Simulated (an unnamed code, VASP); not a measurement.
## Two plane-wave programs on ZnS

File POSCAR:

```
ZnS
1.0
    0.0000000000      2.5643350745      2.5643350745
    2.5643350745      0.0000000000      2.5643350745
    2.5643350745      2.5643350745      0.0000000000
S Zn
1 1
Direct
    0.0000000000      0.0000000000      0.0000000000
    0.5000000000      0.5000000000      0.5000000000
```

File INCAR.step1:

```
SYSTEM = ZnS
ALGO = Normal ; EDIFF = 1E-5
ENCUT = 550 ; GGA = PE
GGA_COMPAT = .FALSE. ; ISMEAR = 0
LASPH = .TRUE. ; LCHARG = .FALSE.
LREAL = .FALSE. ; LWAVE = .TRUE.
NBANDS = 16 ; NELM = 120
PREC = Accurate ; SIGMA = 0.05
```

The input INCAR.step2:

```
SYSTEM = ZnS
ALGO = Normal ; EDIFF = 1E-6
ENCUT = 550 ; GGA_COMPAT = .FALSE.
ISIF = 2 ; ISMEAR = 0
ISTART = 1 ; LASPH = .TRUE.
LCHARG = .TRUE. ; LELF = .TRUE.
LMIXTAU = .TRUE. ; LREAL = .FALSE.
LVHAR = .TRUE. ; LWAVE = .FALSE.
METAGGA = R2SCAN ; NBANDS = 16
NELM = 120 ; PREC = Accurate
SIGMA = 0.05
```

The input KPOINTS:

```
k-points
0
G
  12 12 12
  0 0 0
```

Input for the unnamed code:

```yaml
crystal:
  lattice:
    - [0.0, 2.5643350745, 2.5643350745]
    - [2.5643350745, 0.0, 2.5643350745]
    - [2.5643350745, 2.5643350745, 0.0]
  atoms:
    - { symbol: S, position: [0.0, 0.0, 0.0] }
    - { symbol: Zn, position: [0.5, 0.5, 0.5] }
basis:
  ecutwfc: 500
  ecutrho_ratio: 4
kpoints:
  mp_grid: { grid: [12, 12, 12] }
hamiltonian:
  xc: r2scan
scf:
  occupations: { method: gaussian, width: 0.05 }
output:
  forces: true
  stress: true
  eigenvalues: true
```

Alike in both runs: task single point; functional r2SCAN; k mesh 12 × 12 × 12; occupations gaussian, width 0.05 eV; no spin polarisation.

```csv
,VASP,unnamed code
version,VASP 6.6.1,unnamed code
potentials or method,"VASP PAW PBE potentials, release 64 (S, Zn)","scalar-relativistic, plane waves, PAW"
plane-wave cutoff (eV),550,500
valence electrons in the cell,18,18
```

VASP gave:

- gap on the k mesh at the Fermi level (eV): 0.15
- least direct gap on the mesh (eV): 2.61
- pressure (GPa): -3.2

Q: Estimate the unnamed code's values.

A: gap on the k mesh at the Fermi level (eV): 0.16; least direct gap on the mesh (eV): 2.62; pressure (GPa): -3.5.

VASP's potentials were made for PBE, not for r2SCAN.

How long it took:

- unnamed code: 3.6 s of wall time on 1 thread of an Intel Xeon Platinum 8488C (Sapphire Rapids), started by `dft run input.yaml --threads 1 --pin off --max-ram 2560MiB --backend cpu --events-out ev --progress --plain --runs-dir out`.

Each time is that of a single run on a host shared with other jobs, which can slow it. A time includes anything else that the run computed. The unnamed code was a development build. These times show the scale of the cost.
